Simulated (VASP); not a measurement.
# AlCo (P4/mmm) in VASP: a series of runs

AlCo is run at these levels: PBEsol; tasks: single point.

Program: VASP 6.6.1. These are calculated values, not measurements. Logs are shortened: lines on timing, memory, paths and dates and some standing lists are left out, and cuts for length are marked.

## (1) The cell of the first run

Symmetry: P4/mmm, No. 123, tetragonal system. The conventional cell has a = 2.862 Å, b = 2.862 Å, c = 2.904 Å, α = 90.00°, β = 90.00°, γ = 90.00°. Al (site symmetry 4/mmm) has 8 Co at 2.49 Å and 6 Al at 2.86 to 2.90 Å within 3.3 Å. Co (site symmetry 4/mmm) has 8 Al at 2.49 Å and 6 Co at 2.86 to 2.90 Å within 3.3 Å.

## (2) Single point, PBEsol (strain +0.015 along x and y, +0.030 along z)

Input file INCAR:

```
PREC = Accurate
ENCUT = 520
EDIFF = 1E-6
ISMEAR = 0
SIGMA = 0.15
LREAL = False
LASPH = True
NELM = 80
ALGO = Normal
ISIF = 2
LWAVE = False
LCHARG = False
GGA = PS
NBANDS = 13
```

Input file KPOINTS:

```
Automatic mesh
0
Gamma
  16 16 16
```

Input file POSCAR:

```
AlCo
1.0
    2.8616942581      0.0000000000      0.0000000000
    0.0000000000      2.8616942581      0.0000000000
    0.0000000000      0.0000000000      2.9039853063
Al Co
1 1
Direct
    0.0000000000      0.0000000000      0.0000000000
    0.5000000000      0.5000000000      0.5000000000
```

Potentials or basis: VASP PAW PBE potentials, release 64 (Al, Co).

On the command line:

```sh
cat potpaw_PBE.64/Al/POTCAR potpaw_PBE.64/Co/POTCAR > POTCAR
mpirun -np 1 vasp_std > vasp.out
```

OUTCAR:

```text
PREC = Accurate
   ENCUT = 520
   EDIFF = 1E-6
   ISMEAR = 0
   LREAL = False
   LASPH = True
   NELM = 80
   ISIF = 2
   GGA = PS

 ion  position               nearest neighbor table
   1  0.000  0.000  0.000-   2 2.49   2 2.49   2 2.49   2 2.49   2 2.49   2 2.49   2 2.49   2 2.49

   2  0.500  0.500  0.500-   1 2.49   1 2.49   1 2.49   1 2.49   1 2.49   1 2.49   1 2.49   1 2.49

  LATTYP: Found a simple tetragonal cell.
 ALAT       =     2.8616942581
 C/A-ratio  =     1.0147783251

  Lattice vectors:

 A1 = (   2.8616942581,   0.0000000000,   0.0000000000)
 A2 = (   0.0000000000,   2.8616942581,   0.0000000000)
 A3 = (   0.0000000000,   0.0000000000,   2.9039853063)

Analysis of symmetry for initial positions (statically):
=====================================================================
 Subroutine PRICEL returns:
 Original cell was already a primitive cell.

 Routine SETGRP: Setting up the symmetry group for a
 simple tetragonal supercell.

 Subroutine GETGRP returns: Found 16 space group operations
 (whereof 16 operations were pure point group operations)
 out of a pool of 16 trial point group operations.

The static configuration has the point symmetry D_4h.

Analysis of symmetry for dynamics (positions and initial velocities):
=====================================================================
 Subroutine PRICEL returns:
 Original cell was already a primitive cell.

 Routine SETGRP: Setting up the symmetry group for a
 simple tetragonal supercell.

 Subroutine GETGRP returns: Found 16 space group operations
 (whereof 16 operations were pure point group operations)
 out of a pool of 16 trial point group operations.

The dynamic configuration has the point symmetry D_4h.

 Subroutine INISYM returns: Found 16 space group operations
 (whereof 16 operations are pure point group operations),
 and found     1 'primitive' translations

----------------------------------------------------------------------------------------

                                     Primitive cell

  volume of cell :      23.7816

  direct lattice vectors                    reciprocal lattice vectors
     2.861694258  0.000000000  0.000000000     0.349443340  0.000000000  0.000000000
     0.000000000  2.861694258  0.000000000     0.000000000  0.349443340  0.000000000
     0.000000000  0.000000000  2.903985306     0.000000000  0.000000000  0.344354359

  length of vectors
     2.861694258  2.861694258  2.903985306     0.349443340  0.349443340  0.344354359

  position of ions in fractional coordinates (direct lattice)
     0.000000000  0.000000000  0.000000000
     0.500000000  0.500000000  0.500000000

  ion indices of the primitive-cell ions
   primitive index   ion index
                 1           1
                 2           2

----------------------------------------------------------------------------------------

 KPOINTS: Automatic mesh

Automatic generation of k-mesh.
 Grid dimensions read from file:
 generate k-points for:   16   16   16

 Generating k-lattice:

  Cartesian coordinates                     Fractional coordinates (reciprocal lattice)
     0.021840209  0.000000000  0.000000000     0.062500000  0.000000000  0.000000000
     0.000000000  0.021840209  0.000000000     0.000000000  0.062500000  0.000000000
     0.000000000  0.000000000  0.021522147     0.000000000  0.000000000  0.062500000

  Length of vectors
     0.021840209  0.021840209  0.021522147

  Shift w.r.t. Gamma in fractional coordinates (k-lattice)
     0.000000000  0.000000000  0.000000000

 Subroutine IBZKPT returns following result:
 ===========================================

 Found    405 irreducible k-points:

 Following reciprocal coordinates:
            Coordinates               Weight
  0.000000  0.000000  0.000000      1.000000
  0.062500  0.000000  0.000000      4.000000
  0.125000  0.000000  0.000000      4.000000
  0.187500  0.000000  0.000000      4.000000
  0.250000  0.000000  0.000000      4.000000
  0.312500  0.000000  0.000000      4.000000
[... 16 lines left out ...]
  0.437500  0.125000  0.000000      8.000000
  0.500000  0.125000  0.000000      4.000000
 [... further k-points ...]
   k-points           NKPTS =    405   k-points in BZ     NKDIM =    405   number of bands    NBANDS=     13
   number of dos      NEDOS =    301   number of ions     NIONS =      2
   total plane-waves  NPLWV =  13824
   dimension x,y,z NGX =    24 NGY =   24 NGZ =   24
   dimension x,y,z NGXF=    48 NGYF=   48 NGZF=   48
   ions per type =               1   1
   NGX,Y,Z   is equivalent  to a cutoff of  13.94, 13.94, 13.74 a.u.
   NGXF,Y,Z  is equivalent  to a cutoff of  27.88, 27.88, 27.48 a.u.
 SYSTEM =  unknown system
   PREC   = accura    normal or accurate (medium, high low for compatibility)
   ISTART =      0    job   : 0-new  1-cont  2-samecut
   ICHARG =      2    charge: 1-file 2-atom 10-const
   ISPIN  =      1    spin polarized calculation?
   LNONCOLLINEAR =      F non collinear calculations
   LSORBIT =      F    spin-orbit coupling
   LASPH  =      T    aspherical Exc in radial PAW
   ENCUT  =  520.0 eV  38.22 Ry    6.18 a.u.   5.32  5.32  5.40*2*pi/ulx,y,z
   NELM   =     80;   NELMIN=  2; NELMDL= -5     # of ELM steps
   EDIFF  = 0.1E-05   stopping-criterion for ELM
   LREAL  =      F    real-space projection
   EDIFFG = 0.1E-04   stopping-criterion for IOM
   NSW    =      0    number of steps for IOM
   IBRION =     -1    ionic relax: 0-MD 1-quasi-New 2-CG
   NFREE  =      0    steps in history (QN), initial steepest desc. (CG)
   ISIF   =      2    stress and relaxation
   ISYM   =      2    0-nonsym 1-usesym 2-fastsym
   POTIM  = 0.5000    time-step for ionic-motion
   TEBEG  =    0.0;   TEEND  =   0.0 temperature during run
   PSTRESS=    0.0 pullay stress
   NELECT =      12.0000    total number of electrons
   NUPDOWN=      -1.0000    fix difference up-down
   EMIN   =  10.00;   EMAX   =-10.00  energy-range for DOS
   EFERMI =   0.00;   METHOD = LEGACY
   ISMEAR =     0;   SIGMA  =   0.15  broadening in eV -4-tet -1-fermi 0-gaus
   EFERMI_NEDOS =   21; number of points for ismear=-14 and -15
   IALGO  =     38    algorithm
   IMIX   =      4    mixing-type and parameters
     AMIX     =   0.40;   BMIX     =  1.00
     AMIX_MAG =   1.60;   BMIX_MAG =  1.00
  volume/ion in A,a.u.               =      11.89        80.24
  Fermi-wavevector in a.u.,A,eV,Ry     =   1.303332  2.462940 23.111856  1.698673
  Thomas-Fermi vector in A             =   2.434341
   LORBIT       =      0    0 simple, 1 ext, 2 COOP (PROOUT), +10 PAW based schemes
   GGA     = PS    functional components
   LHFCALC =     F    Hartree Fock is set to
   AEXX    =    0.0000 exact exchange contribution
   IVDW    =     0    specifies the selected vdW correction
   LEPSILON=     F    determine dielectric tensor
   LRPA    =     F    only Hartree local field effects (RPA)
 non-spin polarized calculation
 Gauss-broadening in eV      SIGMA  =   0.15
  energy-cutoff  :      520.00
  volume of cell :       23.78
 maximum number of plane-waves:       659
 NGX is ok and might be reduce to    24
   NGX = 11   NGY = 11   NGZ = 11

 number of electron      12.0000000 magnetization

 Free energy of the ion-electron system (eV)
  ---------------------------------------------------
  ext. energy  EPLUGINS =         0.00000000
  ---------------------------------------------------
  free energy    TOTEN  =       -13.04468381 eV

  energy without entropy =      -13.03402214  energy(sigma->0) =      -13.03935298

 E-fermi :  10.0645     XC(G=0): -12.2521

 val. band max:       10.0641320647   @ k =   0.3750   0.1250   0.5000
 cond. band min:      10.0739802203   @ k =   0.5000   0.3750   0.0625
 fundamental gap:      0.0098481556
 Fermi energy:        10.0645157633

 k-point     1 :       0.0000    0.0000    0.0000
  band No.  band energies     occupation
      1      -0.7954      2.00000
      2       7.2169      2.00000
      3       7.2382      2.00000
      4       9.2881      2.00000
      5       9.2881      2.00000
      6       9.3396      2.00000
      7      15.5724      0.00000
      8      16.0934      0.00000
      9      16.0934      0.00000
     10      18.6733      0.00000
     11      18.7846      0.00000
     12      24.7159      0.00000
     13      31.2470      0.00000

 k-point     2 :       0.0625    0.0000    0.0000
  band No.  band energies     occupation
      1      -0.7220      2.00000
      2       7.2235      2.00000
      3       7.2465      2.00000
      4       9.2460      2.00000
      5       9.2924      2.00000
      6       9.3008      2.00000
      7      15.3396      0.00000
      8      15.6774      0.00000
      9      16.1950      0.00000
     10      18.6895      0.00000
     11      19.4426      0.00000
     12      24.9721      0.00000
     13      30.3426      0.00000

 k-point     3 :       0.1250    0.0000    0.0000
  band No.  band energies     occupation
      1      -0.5028      2.00000
      2       7.1949      2.00000
      3       7.3013      2.00000
      4       9.1306      2.00000
      5       9.1938      2.00000
      6       9.3044      2.00000
      7      14.0061      0.00000
      8      15.9820      0.00000
      9      16.4908      0.00000
     10      18.6718      0.00000
     11      20.5327      0.00000
     12      25.7733      0.00000
     13      28.8359      0.00000
[... 305 lines left out ...]
 k-point    23 :       0.4375    0.1250    0.0000
  band No.  band energies     occupation
      1       2.8414      2.00000
      2       4.7311      2.00000
      3       7.8332      2.00000
      4       8.4161      2.00000
      5       8.4493      2.00000
      6       9.2666      2.00000
      7      10.3320      0.01166
      8      17.1065      0.00000
      9      18.9619      0.00000
     10      19.9367      0.00000
     11      21.7030      0.00000
     12      22.1718      0.00000
     13      25.6874      0.00000

 k-point    24 :       0.5000    0.1250    0.0000
  band No.  band energies     occupation
      1       3.6380      2.00000
      2       3.9007      2.00000
      3       7.8692      2.00000
      4       8.3880      2.00000
      5       8.4214      2.00000
      6       9.2716      2.00000
      7      10.2701      0.05257
      8      17.4627      0.00000
      9      18.6580      0.00000
     10      20.6882      0.00000
     11      21.3316      0.00000
     12      21.5829      0.00000
     13      25.8282      0.00000

 [... further k-points ...]
[... 5 lines left out ...]
  --------------------------------------------------------------------------------------
  -------------------------------------------------------------------------------------
  Total       -1.3086387     -1.3086387     -1.5790575      0.0000000     -0.0000000      0.0000000
  in kB      -88.1636293    -88.1636293   -106.3818754      0.0000000     -0.0000000      0.0000000
  external PRESSURE =     -94.2363780 kB  Pullay stress =       0.0000000 kB

 VOLUME and BASIS-vectors are now :
 -----------------------------------------------------------------------------
  energy-cutoff  :      520.00
  volume of cell :       23.78
      direct lattice vectors                 reciprocal lattice vectors
     2.861694258  0.000000000  0.000000000     0.349443340  0.000000000  0.000000000
     0.000000000  2.861694258  0.000000000     0.000000000  0.349443340  0.000000000
     0.000000000  0.000000000  2.903985306     0.000000000  0.000000000  0.344354359

 POSITION                                       TOTAL-FORCE (eV/Angst)
 -----------------------------------------------------------------------------------
      0.00000      0.00000      0.00000         0.000000      0.000000      0.000000
      1.43085      1.43085      1.45199         0.000000      0.000000      0.000000
 -----------------------------------------------------------------------------------
    total drift:                                0.000000      0.000000     -0.000000

  FREE ENERGIE OF THE ION-ELECTRON SYSTEM (eV)
  ---------------------------------------------------
  free  energy   TOTEN  =       -13.0446838070 eV

  energy  without entropy=      -13.0340221450  energy(sigma->0) =      -13.03935298
```

Wall time 1.9 min (1 thread of Intel Xeon 8259CL, shared host); peak memory 0.25 GiB.

What came out:

```yaml
Free_energy: -13.0447 eV
Pressure: -9.4 GPa
Band_gap_on_the_k_mesh: zero (bands 6 and 7 overlap by 2.60 eV)
```

Stress tensor (GPa, compression positive):
```
 -8.82   0.00   0.00
  0.00  -8.82   0.00
  0.00   0.00 -10.64
```

Levels at points of the mesh, in eV from the Fermi level:
```csv
k point,band 4,band 5,band 6,band 7,band 8,band 9
"(0.00, 0.00, 0.00)",-0.78,-0.78,-0.72,5.51,6.03,6.03
"(0.50, 0.00, 0.00)",-1.68,-1.57,-0.66,0.22,8.40,10.15
"(0.50, 0.50, 0.00)",-2.52,-1.45,-1.45,-0.19,2.43,3.45
"(0.00, 0.00, 0.50)",-1.58,-1.58,-0.63,0.09,8.41,10.59
"(0.50, 0.00, 0.50)",-2.58,-1.38,-1.37,-0.24,2.30,3.32
"(0.50, 0.50, 0.50)",-0.21,-0.16,2.36,2.41,2.41,3.92
```

Caveat: the cell differs from its parent crystal (strain +0.015 along x and y, +0.030 along z); the cell stands under tension; the PAW data sets were made with another functional, which shifts forces and pressure a little; the run has no spin polarisation.

## (3) Single point, PBEsol (strain +0.030 along x and y, +0.015 along z)

Input file INCAR:

```
SYSTEM = AlCo
  ALGO = Normal
  EDIFF = 1E-7
  ENCUT = 520
  GGA = PS
  ISIF = 2
  ISMEAR = 0
  LASPH = .True.
  LCHARG = .False.
  LREAL = .False.
  LWAVE = .False.
  NBANDS = 13
  NELM = 100
  PREC = Accurate
  SIGMA = 0.15
```

Input file KPOINTS:

```
k-points
0
Gamma
  16 16 16
  0 0 0
```

Input file POSCAR:

```
AlCo
1.0
    2.9039853063      0.0000000000      0.0000000000
    0.0000000000      2.9039853063      0.0000000000
    0.0000000000      0.0000000000      2.8616942581
Al Co
1 1
Direct
    0.0000000000      0.0000000000      0.0000000000
    0.5000000000      0.5000000000      0.5000000000
```

Potentials or basis: VASP PAW PBE potentials, release 64 (Al, Co).

On the command line:

```sh
cat potpaw_PBE.64/Al/POTCAR potpaw_PBE.64/Co/POTCAR > POTCAR
mpirun -np 1 vasp_std > vasp.out
```

Wall time 1.9 min (1 thread of Intel Xeon 8259CL, shared host); peak memory 0.25 GiB.

Results (log left out):

```yaml
Free_energy: -13.0214 eV
Pressure: -11.6 GPa
Band_gap_on_the_k_mesh: zero (bands 6 and 7 overlap by 2.62 eV)
```

Stress tensor (GPa, compression positive):
```
-12.30   0.00   0.00
  0.00 -12.30   0.00
  0.00   0.00 -10.18
```

Levels at points of the mesh, in eV from the Fermi level:
```tsv
k point	band 4	band 5	band 6	band 7	band 8	band 9
(0.00, 0.00, 0.00)	-0.78	-0.72	-0.72	5.61	5.61	6.13
(0.50, 0.00, 0.00)	-1.61	-1.51	-0.62	0.12	8.38	10.20
(0.50, 0.50, 0.00)	-2.62	-1.32	-1.32	-0.25	2.21	3.20
(0.00, 0.00, 0.50)	-1.60	-1.60	-0.66	0.25	8.39	10.24
(0.50, 0.00, 0.50)	-2.48	-1.40	-1.39	-0.20	2.35	3.33
(0.50, 0.50, 0.50)	-0.21	-0.16	2.38	2.38	2.42	3.79
```

Caveat: the cell differs from its parent crystal (strain +0.030 along x and y, +0.015 along z); the cell stands under tension; the PAW data sets were made with another functional, which shifts forces and pressure a little; the run has no spin polarisation. Spin polarisation is off, so any magnetic state and its effect on volume and gap are missing.
